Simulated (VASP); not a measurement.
# Si5N (F-43m) in VASP: notebook

Runs on Si5N. Level: PBE. Tasks: single point, relaxation of cell and atoms.

Everything below comes from runs of VASP 6.6.1. Logs are shortened: lines on timing, memory, paths and dates and some standing lists are left out, and cuts for length are marked.

### 1 The cell of the first run

Symmetry: F-43m, No. 216, cubic system. The conventional cell has a = 6.985 Å, b = 6.985 Å, c = 6.985 Å, α = 90.00°, β = 90.00°, γ = 90.00°. Within 3.2 Å of Si (site symmetry 3m) lie 9 Si at 2.46 to 2.90 Å and 3 N at 2.89 Å. Within 3.8 Å of Si (site symmetry -43m) lie 12 Si at 2.90 Å and 4 N at 3.02 Å. Within 3.8 Å of N (site symmetry -43m) lie 16 Si at 2.89 to 3.02 Å.

### 2 Single point, PBE

Contents of INCAR:

```
PREC     = Accurate       # precision mode
ENCUT    = 600            # plane-wave cutoff, eV
EDIFF    = 1E-6           # SCF threshold, eV
ISMEAR   = 0              # smearing method
SIGMA    = 0.2            # smearing width, eV
LREAL    = False          # projectors in reciprocal space
LASPH    = True           # aspherical terms in the spheres
NELM     = 120            # most SCF steps
ALGO     = Normal         # electronic algorithm
ISIF     = 2              # what is computed and relaxed
LWAVE    = False          # write WAVECAR
LCHARG   = False          # write CHGCAR
GGA      = PE             # functional
NBANDS   = 22             # bands
GGA_COMPAT= False
```

Contents of KPOINTS:

```
regular mesh
0
Gamma
  4 4 4
```

Contents of POSCAR:

```
Si5N
1.0
    0.0000000000      3.4924837893      3.4924837893
    3.4924837893      0.0000000000      3.4924837893
    3.4924837893      3.4924837893      0.0000000000
Si N
5 1
Direct
    0.6256559408      0.6256559408      0.1230321776
    0.1230321776      0.6256559408      0.6256559408
    0.6256559408      0.1230321776      0.6256559408
    0.6256559408      0.6256559408      0.6256559408
    0.2500000000      0.2500000000      0.2500000000
    0.0000000000      0.0000000000      0.0000000000
```

Potentials or basis: VASP PAW PBE potentials, release 64 (Si, N).

Command:

```console
> cat potpaw_PBE.64/Si/POTCAR potpaw_PBE.64/N/POTCAR > POTCAR
> mpirun -np 1 vasp_std > vasp.out
```

OUTCAR:

```text
PREC = Accurate
   ENCUT = 600
   EDIFF = 1E-6
   ISMEAR = 0
   LREAL = False
   LASPH = True
   NELM = 120
   ISIF = 2
   GGA = PE

 ion  position               nearest neighbor table
   1  0.626  0.626  0.123-   2 2.46   3 2.46   4 2.46   4 2.48   3 2.48   2 2.48   5 2.90   5 2.90
                             5 2.90
   2  0.123  0.626  0.626-   1 2.46   3 2.46   4 2.46   4 2.48   1 2.48   3 2.48   5 2.90   5 2.90
                             5 2.90
   3  0.626  0.123  0.626-   1 2.46   2 2.46   4 2.46   1 2.48   4 2.48   2 2.48   5 2.90   5 2.90
                             5 2.90
   4  0.626  0.626  0.626-   1 2.46   2 2.46   3 2.46   1 2.48   3 2.48   2 2.48   5 2.90   5 2.90
                             5 2.90
   5  0.250  0.250  0.250-   2 2.90   3 2.90   1 2.90   2 2.90   1 2.90   3 2.90   4 2.90   4 2.90
                             4 2.90   1 2.90   2 2.90   3 2.90
   6  0.000  0.000  0.000-

  LATTYP: Found a face centered cubic cell.
 ALAT       =     6.9849675786

  Lattice vectors:

 A1 = (   0.0000000000,   3.4924837893,   3.4924837893)
 A2 = (   3.4924837893,   0.0000000000,   3.4924837893)
 A3 = (   3.4924837893,   3.4924837893,   0.0000000000)

Analysis of symmetry for initial positions (statically):
=====================================================================
 Subroutine PRICEL returns:
 Original cell was already a primitive cell.

 Routine SETGRP: Setting up the symmetry group for a
 face centered cubic supercell.

 Subroutine GETGRP returns: Found 24 space group operations
 (whereof 24 operations were pure point group operations)
 out of a pool of 48 trial point group operations.

The static configuration has the point symmetry T_d .

Analysis of symmetry for dynamics (positions and initial velocities):
=====================================================================
 Subroutine PRICEL returns:
 Original cell was already a primitive cell.

 Routine SETGRP: Setting up the symmetry group for a
 face centered cubic supercell.

 Subroutine GETGRP returns: Found 24 space group operations
 (whereof 24 operations were pure point group operations)
 out of a pool of 48 trial point group operations.

The dynamic configuration has the point symmetry T_d .

 Subroutine INISYM returns: Found 24 space group operations
 (whereof 24 operations are pure point group operations),
 and found     1 'primitive' translations

----------------------------------------------------------------------------------------

                                     Primitive cell

  volume of cell :      85.1987

  direct lattice vectors                    reciprocal lattice vectors
     0.000000000  3.492483789  3.492483789    -0.143164587  0.143164587  0.143164587
     3.492483789  0.000000000  3.492483789     0.143164587 -0.143164587  0.143164587
     3.492483789  3.492483789  0.000000000     0.143164587  0.143164587 -0.143164587

  length of vectors
     4.939117941  4.939117941  4.939117941     0.247968339  0.247968339  0.247968339

  position of ions in fractional coordinates (direct lattice)
     0.625655941  0.625655941  0.123032178
     0.123032178  0.625655941  0.625655941
     0.625655941  0.123032178  0.625655941
     0.625655941  0.625655941  0.625655941
     0.250000000  0.250000000  0.250000000
     0.000000000  0.000000000  0.000000000

  ion indices of the primitive-cell ions
   primitive index   ion index
                 1           1
                 2           2
                 3           3
                 4           4
                 5           5
                 6           6

----------------------------------------------------------------------------------------

 KPOINTS: regular mesh

Automatic generation of k-mesh.
 Grid dimensions read from file:
 generate k-points for:    4    4    4

 Generating k-lattice:

  Cartesian coordinates                     Fractional coordinates (reciprocal lattice)
    -0.035791147  0.035791147  0.035791147     0.250000000  0.000000000  0.000000000
     0.035791147 -0.035791147  0.035791147     0.000000000  0.250000000  0.000000000
     0.035791147  0.035791147 -0.035791147     0.000000000  0.000000000  0.250000000

  Length of vectors
     0.061992085  0.061992085  0.061992085

  Shift w.r.t. Gamma in fractional coordinates (k-lattice)
     0.000000000  0.000000000  0.000000000

 Subroutine IBZKPT returns following result:
 ===========================================

 Found      8 irreducible k-points:

 Following reciprocal coordinates:
            Coordinates               Weight
  0.000000  0.000000  0.000000      1.000000
  0.250000  0.000000  0.000000      8.000000
  0.500000  0.000000  0.000000      4.000000
  0.250000  0.250000  0.000000      6.000000
  0.500000  0.250000  0.000000     24.000000
 -0.250000  0.250000  0.000000     12.000000
  0.500000  0.500000  0.000000      3.000000
 -0.250000  0.500000  0.250000      6.000000
   k-points           NKPTS =      8   k-points in BZ     NKDIM =      8   number of bands    NBANDS=     22
   number of dos      NEDOS =    301   number of ions     NIONS =      6
   total plane-waves  NPLWV =  64000
   dimension x,y,z NGX =    40 NGY =   40 NGZ =   40
   dimension x,y,z NGXF=    80 NGYF=   80 NGZF=   80
   ions per type =               5   1
   NGX,Y,Z   is equivalent  to a cutoff of  13.46, 13.46, 13.46 a.u.
   NGXF,Y,Z  is equivalent  to a cutoff of  26.93, 26.93, 26.93 a.u.
 SYSTEM =  unknown system
   PREC   = accura    normal or accurate (medium, high low for compatibility)
   ISTART =      0    job   : 0-new  1-cont  2-samecut
   ICHARG =      2    charge: 1-file 2-atom 10-const
   ISPIN  =      1    spin polarized calculation?
   LNONCOLLINEAR =      F non collinear calculations
   LSORBIT =      F    spin-orbit coupling
   LASPH  =      T    aspherical Exc in radial PAW
   ENCUT  =  600.0 eV  44.10 Ry    6.64 a.u.   9.86  9.86  9.86*2*pi/ulx,y,z
   NELM   =    120;   NELMIN=  2; NELMDL= -5     # of ELM steps
   EDIFF  = 0.1E-05   stopping-criterion for ELM
   LREAL  =      F    real-space projection
[... 7 lines left out ...]
   TEBEG  =    0.0;   TEEND  =   0.0 temperature during run
   PSTRESS=    0.0 pullay stress
   NELECT =      25.0000    total number of electrons
   NUPDOWN=      -1.0000    fix difference up-down
   EMIN   =  10.00;   EMAX   =-10.00  energy-range for DOS
   EFERMI =   0.00;   METHOD = LEGACY
   ISMEAR =     0;   SIGMA  =   0.20  broadening in eV -4-tet -1-fermi 0-gaus
   EFERMI_NEDOS =   21; number of points for ismear=-14 and -15
   IALGO  =     38    algorithm
   IMIX   =      4    mixing-type and parameters
     AMIX     =   0.40;   BMIX     =  1.00
     AMIX_MAG =   1.60;   BMIX_MAG =  1.00
  volume/ion in A,a.u.               =      14.20        95.82
  Fermi-wavevector in a.u.,A,eV,Ry     =   1.087870  2.055777 16.101974  1.183462
  Thomas-Fermi vector in A             =   2.224039
   LORBIT       =      0    0 simple, 1 ext, 2 COOP (PROOUT), +10 PAW based schemes
   GGA     = PE    functional components
   LHFCALC =     F    Hartree Fock is set to
   AEXX    =    0.0000 exact exchange contribution
   IVDW    =     0    specifies the selected vdW correction
   LEPSILON=     F    determine dielectric tensor
   LRPA    =     F    only Hartree local field effects (RPA)
 non-spin polarized calculation
 Gauss-broadening in eV      SIGMA  =   0.20
  energy-cutoff  :      600.00
  volume of cell :       85.20
 maximum number of plane-waves:      2874
   NGX = 19   NGY = 19   NGZ = 19

 number of electron      25.0000002 magnetization

 Free energy of the ion-electron system (eV)
  ---------------------------------------------------
  ext. energy  EPLUGINS =         0.00000000
  ---------------------------------------------------
  free energy    TOTEN  =       -28.15442778 eV

  energy without entropy =      -28.07763310  energy(sigma->0) =      -28.11603044

 E-fermi :   8.6718     XC(G=0): -10.9618

 val. band max:        8.6238829662   @ k =   0.5000   0.0000   0.0000
 cond. band min:       8.7669356529   @ k =   0.5000   0.2500   0.0000
 fundamental gap:      0.1430526867
 Fermi energy:         8.6718414987

 k-point     1 :       0.0000    0.0000    0.0000
  band No.  band energies     occupation
      1      -6.1654      2.00000
      2      -2.6958      2.00000
      3       0.9657      2.00000
      4       3.3422      2.00000
      5       3.4741      2.00000
      6       3.4741      2.00000
[... 14 lines left out ...]
     21      17.3235      0.00000
     22      17.4138      0.00000

 k-point     2 :       0.2500    0.0000    0.0000
  band No.  band energies     occupation
      1      -5.6956      2.00000
      2      -3.0151      2.00000
      3      -0.5088      2.00000
      4       1.5457      2.00000
      5       2.5823      2.00000
      6       2.5823      2.00000
[... 14 lines left out ...]
     21      15.4236      0.00000
     22      16.9991      0.00000

 k-point     3 :       0.5000    0.0000    0.0000
  band No.  band energies     occupation
      1      -4.6965      2.00000
      2      -3.9747      2.00000
      3      -1.4738      2.00000
      4       1.0268      2.00000
      5       2.3838      2.00000
      6       2.3838      2.00000
[... 14 lines left out ...]
     21      14.3507      0.00000
     22      14.9187      0.00000

 k-point     4 :       0.2500    0.2500    0.0000
  band No.  band energies     occupation
      1      -5.5441      2.00000
      2      -2.9745      2.00000
      3      -0.6010      2.00000
      4       1.1186      2.00000
      5       1.4943      2.00000
      6       1.4943      2.00000
[... 14 lines left out ...]
     21      15.2401      0.00000
     22      15.2401      0.00000

 k-point     5 :       0.5000    0.2500    0.0000
  band No.  band energies     occupation
      1      -4.6451      2.00000
      2      -3.4401      2.00000
      3      -1.9415      2.00000
      4      -0.2657      2.00000
      5       1.3102      2.00000
      6       2.7477      2.00000
[... 14 lines left out ...]
     21      14.0311      0.00000
     22      14.6966      0.00000

 k-point     6 :      -0.2500    0.2500    0.0000
  band No.  band energies     occupation
      1      -4.9832      2.00000
      2      -3.3360      2.00000
      3      -1.6163      2.00000
      4      -0.0154      2.00000
      5       2.1018      2.00000
      6       2.8284      2.00000
[... 14 lines left out ...]
     21      14.6382      0.00000
     22      14.8865      0.00000

 k-point     7 :       0.5000    0.5000    0.0000
  band No.  band energies     occupation
      1      -4.3940      2.00000
      2      -3.0460      2.00000
      3      -2.6120      2.00000
      4       0.0791      2.00000
      5       0.8109      2.00000
      6       0.8109      2.00000
[... 14 lines left out ...]
     21      13.4296      0.00000
     22      13.4296      0.00000

 k-point     8 :      -0.2500    0.5000    0.2500
  band No.  band energies     occupation
      1      -4.2691      2.00000
      2      -2.9540      2.00000
      3      -2.8505      2.00000
      4      -1.1349      2.00000
      5       1.6396      2.00000
      6       3.7419      2.00000
[... 14 lines left out ...]
     21      13.9347      0.00000
     22      14.5588      0.00000

------------------------ aborting loop because EDIFF is reached ----------------------------------------

  FORCE on cell =-STRESS in cart. coord.  units (eV):
  Direction    XX          YY          ZZ          XY          YZ          ZX
  --------------------------------------------------------------------------------------
  -------------------------------------------------------------------------------------
  Total        0.0288340      0.0288340      0.0288340      0.0000000      0.0000000      0.0000000
  in kB        0.5422284      0.5422284      0.5422284      0.0000000      0.0000000      0.0000000
  external PRESSURE =       0.5422284 kB  Pullay stress =       0.0000000 kB

 VOLUME and BASIS-vectors are now :
 -----------------------------------------------------------------------------
  energy-cutoff  :      600.00
  volume of cell :       85.20
      direct lattice vectors                 reciprocal lattice vectors
     0.000000000  3.492483789  3.492483789    -0.143164587  0.143164587  0.143164587
     3.492483789  0.000000000  3.492483789     0.143164587 -0.143164587  0.143164587
     3.492483789  3.492483789  0.000000000     0.143164587  0.143164587 -0.143164587

 POSITION                                       TOTAL-FORCE (eV/Angst)
 -----------------------------------------------------------------------------------
      2.61478      2.61478      4.37019        -0.008799     -0.008799      0.008799
      4.37019      2.61478      2.61478         0.008799     -0.008799     -0.008799
      2.61478      4.37019      2.61478        -0.008799      0.008799     -0.008799
      4.37019      4.37019      4.37019         0.008799      0.008799      0.008799
      1.74624      1.74624      1.74624        -0.000000     -0.000000     -0.000000
      0.00000      0.00000      0.00000        -0.000000     -0.000000     -0.000000
 -----------------------------------------------------------------------------------
    total drift:                                0.000000      0.000000     -0.000000

  FREE ENERGIE OF THE ION-ELECTRON SYSTEM (eV)
  ---------------------------------------------------
  free  energy   TOTEN  =       -28.1544277831 eV

  energy  without entropy=      -28.0776331018  energy(sigma->0) =      -28.11603044
```

It took 21 s on 1 thread of Intel Xeon 8481C, shared host; peak memory 0.23 GiB.

Results:

* Free energy: -28.1544 eV
* Pressure: 0.1 GPa
* Largest force: 0.015 eV/Å
* Band gap on the k mesh: zero (an odd number of electrons rules out a gap without spin polarisation)

Forces on the atoms (eV/Å):
```
Si  -0.009 -0.009  0.009
Si   0.009 -0.009 -0.009
Si  -0.009  0.009 -0.009
Si   0.009  0.009  0.009
Si   0.000  0.000  0.000
N    0.000  0.000  0.000
```

Levels at points of the mesh, in eV from the Fermi level:
```tsv
k point	band 9	band 10	band 11	band 12	band 13	band 14	band 15	band 16
(0.00, 0.00, 0.00)	-5.17	-5.17	-2.34	-2.34	-2.34	-1.91	-1.91	3.07
(0.50, 0.00, 0.00)	-2.94	-1.80	-0.90	-0.90	-0.05	-0.05	0.94	2.75
(0.50, 0.50, 0.00)	-0.96	-0.96	-0.09	0.16	0.16	0.44	1.19	1.75
```

Caveat: the k points lie up to 0.39 Å⁻¹ apart, too coarse for converged energies and pressures of a metal; an odd number of electrons without spin polarisation forces a metal; a magnetic or distorted state may lie lower.

### 3 Relaxation of cell and atoms, PBE

This run uses another cell than the first one, of 13.69 Å³/atom.

Contents of INCAR:

```
SYSTEM = Si5N
PREC = Accurate ; ENCUT = 600
EDIFF = 1E-7 ; ISMEAR = 0
SIGMA = 0.2 ; LREAL = .False.
LASPH = .True. ; NELM = 120
ALGO = Normal ; ISIF = 3
LWAVE = .False. ; LCHARG = .False.
GGA = PE ; IBRION = 2
NSW = 36 ; EDIFFG = -0.08
GGA_COMPAT = .False. ; NELMIN = 4
```

Contents of KPOINTS:

```
Automatic mesh
0
Gamma
  4 4 4
  0 0 0
```

Contents of POSCAR:

```
Si5N
1.0
    0.0000000000      3.4500000000      3.4500000000
    3.4500000000      0.0000000000      3.4500000000
    3.4500000000      3.4500000000      0.0000000000
Si N
5 1
Direct
    0.6250000000      0.6250000000      0.1250000000
    0.1250000000      0.6250000000      0.6250000000
    0.6250000000      0.1250000000      0.6250000000
    0.6250000000      0.6250000000      0.6250000000
    0.2500000000      0.2500000000      0.2500000000
    0.0000000000      0.0000000000      0.0000000000
```

Potentials or basis: VASP PAW PBE potentials, release 64 (Si, N).

Command:

```console
> cat potpaw_PBE.64/Si/POTCAR potpaw_PBE.64/N/POTCAR > POTCAR
> mpirun -np 1 vasp_std > vasp.out
```

It took 50 s on 1 thread of Intel Xeon 8481C, shared host; peak memory 0.23 GiB.

It converged, with:

- Free energy: -28.1528 eV
- Relaxed volume: 14.18 Å³/atom
- Relaxed cell: a = 4.937 Å, b = 4.937 Å, c = 4.937 Å, α = 60.00°, β = 60.00°, γ = 60.00°
- Space group after relaxing (to 0.1 Å): F-43m (No. 216)
- Energy gained by relaxing: 6.6 meV/atom
- Ionic steps: 3
- Pressure after relaxing: 0.2 GPa
- Band gap on the k mesh: zero (an odd number of electrons rules out a gap without spin polarisation)

The path:
```csv
step,energy change (eV),largest force (eV/Å),pressure (GPa),volume (Å³)
1,0.0000,0.2934,3.78,82.13
2,-0.0361,0.1749,-0.82,86.03
3,-0.0397,0.0768,0.18,85.08
```

Final structure:
```
CELL_PARAMETERS angstrom
0.00000 3.49090 3.49090
3.49090 0.00000 3.49090
3.49090 3.49090 0.00000
ATOMIC_POSITIONS crystal
Si 0.62591 0.62591 0.12228
Si 0.12228 0.62591 0.62591
Si 0.62591 0.12228 0.62591
Si 0.62591 0.62591 0.62591
Si 0.25000 0.25000 0.25000
N 0.00000 0.00000 0.00000
```

Levels at points of the mesh, in eV from the Fermi level:
```csv
k point,band 9,band 10,band 11,band 12,band 13,band 14,band 15,band 16
"(0.00, 0.00, 0.00)",-5.17,-5.17,-2.34,-2.34,-2.34,-1.91,-1.91,3.06
"(0.50, 0.00, 0.00)",-2.94,-1.81,-0.90,-0.90,-0.05,-0.05,0.94,2.76
"(0.50, 0.50, 0.00)",-0.96,-0.96,-0.09,0.15,0.15,0.43,1.21,1.77
```

Caveat: the k points lie up to 0.39 Å⁻¹ apart in the final cell, too coarse for converged energies and pressures of a metal; an odd number of electrons without spin polarisation forces a metal; a magnetic or distorted state may lie lower.

The gap in the log of VASP goes by the Fermi energy; the results here count the filled bands.